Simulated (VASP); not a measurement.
# Al3Pd (Fm-3m) in VASP: further runs

Runs on Al3Pd. Level: PBE. Tasks: single point.

All numbers are computed with VASP 6.6.1; they aren't measurements. Logs are shortened: lines on timing, memory, paths and dates and some standing lists are left out, and cuts for length are marked.

## 1. The cell of the first run

Symmetry: Fm-3m, No. 225, cubic system. The conventional cell has a = 6.318 Å, b = 6.318 Å, c = 6.318 Å, α = 90.00°, β = 90.00°, γ = 90.00°. Within 3.6 Å of Al (site symmetry m-3m) lie 8 Al at 2.74 Å and 6 Pd at 3.16 Å. Within 3.6 Å of Al (site symmetry -43m) lie 4 Pd at 2.74 Å and 10 Al at 2.74 to 3.16 Å. Pd (site symmetry m-3m) has 14 Al at 2.74 to 3.16 Å within 3.6 Å.

The cell was generated, and may not be a known phase.

## 2. Single point, PBE

Input file INCAR:

```
SYSTEM = Al3Pd
PREC = Accurate
ENCUT = 500
EDIFF = 1E-6
ISMEAR = 0
SIGMA = 0.1
LREAL = .False.
LASPH = .True.
NELM = 120
ALGO = Normal
ISIF = 2
LWAVE = .False.
LCHARG = .False.
GGA = PE
NBANDS = 18
GGA_COMPAT = .False.
```

Input file KPOINTS:

```
Automatic mesh
0
Gamma
  12 12 12
  0 0 0
```

Input file POSCAR:

```
Al3Pd
1.0
    0.0000000000      3.1590404694      3.1590404694
    3.1590404694      0.0000000000      3.1590404694
    3.1590404694      3.1590404694      0.0000000000
Al Pd
3 1
Direct
    0.0000000000      0.0000000000      0.0000000000
    0.7500000000      0.7500000000      0.7500000000
    0.2500000000      0.2500000000      0.2500000000
    0.5000000000      0.5000000000      0.5000000000
```

Potentials or basis: VASP PAW PBE potentials, release 64 (Al, Pd).

Command:

```
$ cat potpaw_PBE.64/Al/POTCAR potpaw_PBE.64/Pd/POTCAR > POTCAR
$ mpirun -np 1 vasp_std > vasp.out
```

OUTCAR:

```text
SYSTEM = Al3Pd
   PREC = Accurate
   ENCUT = 500
   EDIFF = 1E-6
   ISMEAR = 0
   LREAL = .False.
   LASPH = .True.
   NELM = 120
   ISIF = 2
   GGA = PE

 ion  position               nearest neighbor table
   1  0.000  0.000  0.000-   2 2.74   2 2.74   2 2.74   3 2.74   3 2.74   3 2.74   3 2.74   2 2.74
                             4 3.16   4 3.16   4 3.16   4 3.16   4 3.16   4 3.16
   2  0.750  0.750  0.750-   4 2.74   4 2.74   4 2.74   1 2.74   1 2.74   1 2.74   4 2.74   1 2.74
                             3 3.16   3 3.16   3 3.16   3 3.16   3 3.16   3 3.16
   3  0.250  0.250  0.250-   1 2.74   1 2.74   1 2.74   4 2.74   4 2.74   4 2.74   4 2.74   1 2.74
                             2 3.16   2 3.16   2 3.16   2 3.16   2 3.16   2 3.16
   4  0.500  0.500  0.500-   3 2.74   3 2.74   3 2.74   2 2.74   2 2.74   2 2.74   3 2.74   2 2.74
                             1 3.16   1 3.16   1 3.16   1 3.16   1 3.16   1 3.16

  LATTYP: Found a face centered cubic cell.
 ALAT       =     6.3180809388

  Lattice vectors:

 A1 = (   0.0000000000,   3.1590404694,   3.1590404694)
 A2 = (   3.1590404694,   0.0000000000,   3.1590404694)
 A3 = (   3.1590404694,   3.1590404694,   0.0000000000)

Analysis of symmetry for initial positions (statically):
=====================================================================
 Subroutine PRICEL returns:
 Original cell was already a primitive cell.

 Routine SETGRP: Setting up the symmetry group for a
 face centered cubic supercell.

 Subroutine GETGRP returns: Found 48 space group operations
 (whereof 48 operations were pure point group operations)
 out of a pool of 48 trial point group operations.

The static configuration has the point symmetry O_h .

Analysis of symmetry for dynamics (positions and initial velocities):
=====================================================================
 Subroutine PRICEL returns:
 Original cell was already a primitive cell.

 Routine SETGRP: Setting up the symmetry group for a
 face centered cubic supercell.

 Subroutine GETGRP returns: Found 48 space group operations
 (whereof 48 operations were pure point group operations)
 out of a pool of 48 trial point group operations.

The dynamic configuration has the point symmetry O_h .

 Subroutine INISYM returns: Found 48 space group operations
 (whereof 48 operations are pure point group operations),
 and found     1 'primitive' translations

----------------------------------------------------------------------------------------

                                     Primitive cell

  volume of cell :      63.0515

  direct lattice vectors                    reciprocal lattice vectors
     0.000000000  3.159040469  3.159040469    -0.158275908  0.158275908  0.158275908
     3.159040469  0.000000000  3.159040469     0.158275908 -0.158275908  0.158275908
     3.159040469  3.159040469  0.000000000     0.158275908  0.158275908 -0.158275908

  length of vectors
     4.467557876  4.467557876  4.467557876     0.274141915  0.274141915  0.274141915

  position of ions in fractional coordinates (direct lattice)
     0.000000000  0.000000000  0.000000000
     0.750000000  0.750000000  0.750000000
     0.250000000  0.250000000  0.250000000
     0.500000000  0.500000000  0.500000000

  ion indices of the primitive-cell ions
   primitive index   ion index
                 1           1
                 2           2
                 3           3
                 4           4

----------------------------------------------------------------------------------------

 KPOINTS: Automatic mesh

Automatic generation of k-mesh.
 Grid dimensions read from file:
 generate k-points for:   12   12   12

 Generating k-lattice:

  Cartesian coordinates                     Fractional coordinates (reciprocal lattice)
    -0.013189659  0.013189659  0.013189659     0.083333333  0.000000000  0.000000000
     0.013189659 -0.013189659  0.013189659     0.000000000  0.083333333  0.000000000
     0.013189659  0.013189659 -0.013189659     0.000000000  0.000000000  0.083333333

  Length of vectors
     0.022845160  0.022845160  0.022845160

  Shift w.r.t. Gamma in fractional coordinates (k-lattice)
     0.000000000  0.000000000  0.000000000

 Subroutine IBZKPT returns following result:
 ===========================================

 Found     72 irreducible k-points:

 Following reciprocal coordinates:
            Coordinates               Weight
  0.000000  0.000000  0.000000      1.000000
  0.083333  0.000000  0.000000      8.000000
  0.166667  0.000000  0.000000      8.000000
  0.250000  0.000000  0.000000      8.000000
  0.333333  0.000000  0.000000      8.000000
  0.416667  0.000000  0.000000      8.000000
[... 16 lines left out ...]
  0.500000  0.166667  0.000000     24.000000
 -0.416667  0.166667  0.000000     24.000000
 [... further k-points ...]
   k-points           NKPTS =     72   k-points in BZ     NKDIM =     72   number of bands    NBANDS=     18
   number of dos      NEDOS =    301   number of ions     NIONS =      4
   total plane-waves  NPLWV =  46656
   dimension x,y,z NGX =    36 NGY =   36 NGZ =   36
   dimension x,y,z NGXF=    72 NGYF=   72 NGZF=   72
   ions per type =               3   1
   NGX,Y,Z   is equivalent  to a cutoff of  13.40, 13.40, 13.40 a.u.
   NGXF,Y,Z  is equivalent  to a cutoff of  26.79, 26.79, 26.79 a.u.
 SYSTEM =  Al3Pd
   PREC   = accura    normal or accurate (medium, high low for compatibility)
   ISTART =      0    job   : 0-new  1-cont  2-samecut
   ICHARG =      2    charge: 1-file 2-atom 10-const
   ISPIN  =      1    spin polarized calculation?
   LNONCOLLINEAR =      F non collinear calculations
   LSORBIT =      F    spin-orbit coupling
   LASPH  =      T    aspherical Exc in radial PAW
   ENCUT  =  500.0 eV  36.75 Ry    6.06 a.u.   8.15  8.15  8.15*2*pi/ulx,y,z
   NELM   =    120;   NELMIN=  2; NELMDL= -5     # of ELM steps
   EDIFF  = 0.1E-05   stopping-criterion for ELM
   LREAL  =      F    real-space projection
   EDIFFG = 0.1E-04   stopping-criterion for IOM
   NSW    =      0    number of steps for IOM
   IBRION =     -1    ionic relax: 0-MD 1-quasi-New 2-CG
   NFREE  =      0    steps in history (QN), initial steepest desc. (CG)
   ISIF   =      2    stress and relaxation
   ISYM   =      2    0-nonsym 1-usesym 2-fastsym
   POTIM  = 0.5000    time-step for ionic-motion
   TEBEG  =    0.0;   TEEND  =   0.0 temperature during run
   PSTRESS=    0.0 pullay stress
   NELECT =      19.0000    total number of electrons
   NUPDOWN=      -1.0000    fix difference up-down
   EMIN   =  10.00;   EMAX   =-10.00  energy-range for DOS
   EFERMI =   0.00;   METHOD = LEGACY
   ISMEAR =     0;   SIGMA  =   0.10  broadening in eV -4-tet -1-fermi 0-gaus
   EFERMI_NEDOS =   21; number of points for ismear=-14 and -15
   IALGO  =     38    algorithm
   IMIX   =      4    mixing-type and parameters
     AMIX     =   0.40;   BMIX     =  1.00
     AMIX_MAG =   1.60;   BMIX_MAG =  1.00
  volume/ion in A,a.u.               =      15.76       106.37
  Fermi-wavevector in a.u.,A,eV,Ry     =   1.097558  2.074084 16.390037  1.204634
  Thomas-Fermi vector in A             =   2.233920
   LORBIT       =      0    0 simple, 1 ext, 2 COOP (PROOUT), +10 PAW based schemes
   GGA     = PE    functional components
   LHFCALC =     F    Hartree Fock is set to
   AEXX    =    0.0000 exact exchange contribution
   IVDW    =     0    specifies the selected vdW correction
   LEPSILON=     F    determine dielectric tensor
   LRPA    =     F    only Hartree local field effects (RPA)
 non-spin polarized calculation
 Gauss-broadening in eV      SIGMA  =   0.10
  energy-cutoff  :      500.00
  volume of cell :       63.05
 maximum number of plane-waves:      1639
 NGX is ok and might be reduce to    36

 number of electron      19.0000002 magnetization

 Free energy of the ion-electron system (eV)
  ---------------------------------------------------
  ext. energy  EPLUGINS =         0.00000000
  ---------------------------------------------------
  free energy    TOTEN  =       -17.33855851 eV

  energy without entropy =      -17.32212630  energy(sigma->0) =      -17.33034240

 E-fermi :   8.9369     XC(G=0): -10.9671

 val. band max:        8.9316734233   @ k =   0.5000   0.5000   0.0000
 cond. band min:       8.9379783309   @ k =   0.2500   0.1667   0.0833
 fundamental gap:      0.0063049076
 Fermi energy:         8.9368790654

 k-point     1 :       0.0000    0.0000    0.0000
  band No.  band energies     occupation
      1      -1.8824      2.00000
      2       4.2914      2.00000
      3       4.2914      2.00000
      4       4.2914      2.00000
      5       5.2109      2.00000
      6       5.2109      2.00000
[... 10 lines left out ...]
     17      12.5613      0.00000
     18      14.7286      0.00000

 k-point     2 :       0.0833    0.0000    0.0000
  band No.  band energies     occupation
      1      -1.8026      2.00000
      2       4.1858      2.00000
      3       4.3126      2.00000
      4       4.3126      2.00000
      5       5.1777      2.00000
      6       5.1777      2.00000
[... 10 lines left out ...]
     17      12.7770      0.00000
     18      15.2196      0.00000

 k-point     3 :       0.1667    0.0000    0.0000
  band No.  band energies     occupation
      1      -1.5647      2.00000
      2       3.8645      2.00000
      3       4.3586      2.00000
      4       4.3586      2.00000
      5       5.1131      2.00000
      6       5.1131      2.00000
[... 10 lines left out ...]
     17      13.9282      0.00000
     18      16.2593      0.00000

 k-point     4 :       0.2500    0.0000    0.0000
  band No.  band energies     occupation
      1      -1.1729      2.00000
      2       3.3132      2.00000
      3       4.3795      2.00000
      4       4.3795      2.00000
      5       5.1011      2.00000
      6       5.1011      2.00000
[... 375 lines left out ...]
      4       4.3971      2.00000
      5       4.9836      2.00000
      6       5.3946      2.00000
[... 10 lines left out ...]
     17      16.8602      0.00000
     18      17.4409      0.00000

 k-point    23 :       0.5000    0.1667    0.0000
  band No.  band energies     occupation
      1       0.5267      2.00000
      2       1.6413      2.00000
      3       3.8114      2.00000
      4       4.3873      2.00000
      5       5.1412      2.00000
      6       5.3721      2.00000
[... 10 lines left out ...]
     17      16.8631      0.00000
     18      16.8788      0.00000

 k-point    24 :      -0.4167    0.1667    0.0000
  band No.  band energies     occupation
      1       0.7616      2.00000
      2       1.3886      2.00000
      3       3.7315      2.00000
      4       4.4078      2.00000
      5       5.2177      2.00000
      6       5.2416      2.00000
[... 10 lines left out ...]
     17      18.0183      0.00000
     18      18.0778      0.00000

 [... further k-points ...]

------------------------ aborting loop because EDIFF is reached ----------------------------------------

  FORCE on cell =-STRESS in cart. coord.  units (eV):
  Direction    XX          YY          ZZ          XY          YZ          ZX
  --------------------------------------------------------------------------------------
  -------------------------------------------------------------------------------------
  Total        0.0023369      0.0023369      0.0023369     -0.0000000     -0.0000000      0.0000000
  in kB        0.0593823      0.0593823      0.0593823     -0.0000000     -0.0000000      0.0000000
  external PRESSURE =       0.0593823 kB  Pullay stress =       0.0000000 kB

 VOLUME and BASIS-vectors are now :
 -----------------------------------------------------------------------------
  energy-cutoff  :      500.00
  volume of cell :       63.05
      direct lattice vectors                 reciprocal lattice vectors
     0.000000000  3.159040469  3.159040469    -0.158275908  0.158275908  0.158275908
     3.159040469  0.000000000  3.159040469     0.158275908 -0.158275908  0.158275908
     3.159040469  3.159040469  0.000000000     0.158275908  0.158275908 -0.158275908

 POSITION                                       TOTAL-FORCE (eV/Angst)
 -----------------------------------------------------------------------------------
      0.00000      0.00000      0.00000         0.000000      0.000000     -0.000000
      4.73856      4.73856      4.73856         0.000000      0.000000      0.000000
      1.57952      1.57952      1.57952        -0.000000     -0.000000     -0.000000
      3.15904      3.15904      3.15904         0.000000      0.000000     -0.000000
 -----------------------------------------------------------------------------------
    total drift:                                0.000000      0.000000      0.000000

  FREE ENERGIE OF THE ION-ELECTRON SYSTEM (eV)
  ---------------------------------------------------
  free  energy   TOTEN  =       -17.3385585088 eV

  energy  without entropy=      -17.3221262987  energy(sigma->0) =      -17.33034240
```

Wall time 2.4 min (1 thread of Intel Xeon (Emerald Rapids), shared host); peak memory 0.24 GiB.

Results:

| Quantity | Value |
| --- | --- |
| Free energy | -17.3386 eV |
| Pressure | 0.0 GPa |
| Band gap on the k mesh | zero (an odd number of electrons rules out a gap without spin polarisation) |

## 3. Single point, PBE, collinear spin

This run uses another cell than the first one, of 15.70 Å³/atom.

Input file INCAR:

```
SYSTEM = Al3Pd
  PREC = Accurate
  ENCUT = 500
  EDIFF = 1E-6
  ISMEAR = 0
  SIGMA = 0.1
  LREAL = .False.
  LASPH = .True.
  NELM = 200
  ALGO = Normal
  ISIF = 2
  LWAVE = .False.
  LCHARG = .False.
  ISPIN = 2
  MAGMOM = 0 0 0 1
  LORBIT = 11
  LMAXMIX = 4
  GGA = PE
  NBANDS = 22
  GGA_COMPAT = .False.
```

Input file KPOINTS:

```
regular mesh
0
Gamma
  6 6 6
  0 0 0
```

Input file POSCAR:

```
Al3Pd
1.0
    0.0000000000      3.1546488171      3.1546488171
    3.1546488171      0.0000000000      3.1546488171
    3.1546488171      3.1546488171      0.0000000000
Al Pd
3 1
Direct
    0.0000000000      0.0000000000      0.0000000000
    0.7500000000      0.7500000000      0.7500000000
    0.2500000000      0.2500000000      0.2500000000
    0.5000000000      0.5000000000      0.5000000000
```

Potentials or basis: VASP PAW PBE potentials, release 64 (Al, Pd).

Command:

```
$ cat potpaw_PBE.64/Al/POTCAR potpaw_PBE.64/Pd/POTCAR > POTCAR
$ mpirun -np 1 vasp_std > vasp.out
```

It took 46 s on 1 thread of Intel Xeon 8481C, shared host; peak memory 0.25 GiB.

The run converged. Its results:

```yaml
Free_energy: -17.4342 eV
Pressure: 0.2 GPa
Net_moment: 0.00 μB per cell
Valence_electrons_inside_the_program's_atomic_spheres: Al 0.80, 0.75 (each value once); Pd 9.56
```

Levels at points of the mesh, in eV from the Fermi level:
Spin up:
| k point | band 6 | band 7 | band 8 | band 9 | band 10 | band 11 | band 12 | band 13 | band 14 | band 15 |
| --- | --- | --- | --- | --- | --- | --- | --- | --- | --- | --- |
| (0.00, 0.00, 0.00) | -3.66 | -0.03 | -0.03 | -0.03 | 0.67 | 1.98 | 1.98 | 1.98 | 2.78 | 3.71 |
| (0.50, 0.00, 0.00) | -3.50 | -3.42 | -0.65 | -0.44 | -0.44 | 0.73 | 0.73 | 2.91 | 6.16 | 6.16 |
| (0.50, 0.50, 0.00) | -3.54 | -3.54 | -3.33 | -3.20 | -0.84 | 0.09 | 6.18 | 6.18 | 6.67 | 6.86 |
Spin down:
| k point | band 8 | band 9 | band 10 | band 11 | band 12 | band 13 |
| --- | --- | --- | --- | --- | --- | --- |
| (0.00, 0.00, 0.00) | -0.03 | -0.03 | 0.67 | 1.98 | 1.98 | 1.98 |
| (0.50, 0.00, 0.00) | -0.65 | -0.44 | -0.44 | 0.73 | 0.73 | 2.91 |
| (0.50, 0.50, 0.00) | -3.33 | -3.20 | -0.84 | 0.09 | 6.18 | 6.18 |

## 4. Single point, PBE

This run uses another cell than the first one, of 15.70 Å³/atom.

Input file INCAR:

```
ALGO = Normal
EDIFF = 1E-6
ENCUT = 500
GGA = PE
GGA_COMPAT = F
ISIF = 2
ISMEAR = 0
LASPH = T
LCHARG = F
LREAL = F
LWAVE = F
NBANDS = 18
NELM = 120
PREC = Accurate
SIGMA = 0.1
```

Input file KPOINTS:

```
k-points
0
Gamma
  6 6 6
```

POSCAR is that of step 3.

Command:

```
$ cat potpaw_PBE.64/Al/POTCAR potpaw_PBE.64/Pd/POTCAR > POTCAR
$ mpirun -np 1 vasp_std > vasp.out
```

It took 21 s on 1 thread of Intel Xeon 8481C, shared host; peak memory 0.2 GiB.

Results (log left out):

| Property | Result |
| --- | --- |
| Free energy | -17.4342 eV |
| Pressure | 0.2 GPa |
| Band gap on the k mesh | zero (an odd number of electrons rules out a gap without spin polarisation) |

Levels at points of the mesh, in eV from the Fermi level:
```
           k point  band 7  band 8  band 9  band 10  band 11  band 12  band 13  band 14
(0.00, 0.00, 0.00)   -0.03   -0.03   -0.03     0.67     1.98     1.98     1.98     2.78
(0.50, 0.00, 0.00)   -3.42   -0.65   -0.44    -0.44     0.73     0.73     2.91     6.16
(0.50, 0.50, 0.00)   -3.54   -3.33   -3.20    -0.84     0.09     6.18     6.18     6.67
```

## 5. Summary

```csv
spin,cell,k mesh,gap on the mesh (eV),pressure (GPa)
off,"a = 4.468 Å, angles 60.0°, 4 atoms",12 × 12 × 12,none,0.0
collinear,"a = 4.461 Å, angles 60.0°, 4 atoms",6 × 6 × 6,none,0.2
off,"a = 4.461 Å, angles 60.0°, 4 atoms",6 × 6 × 6,none,0.2
```

Alike in all rows: task single point; level PBE; potentials or basis VASP PAW PBE potentials, release 64 (Al, Pd); cutoff (eV) 500; smearing gaussian 0.1 eV.

Absolute energies hang on the potentials; compare differences alone.

The gap in the log of VASP goes by the Fermi energy; the results here count the filled bands.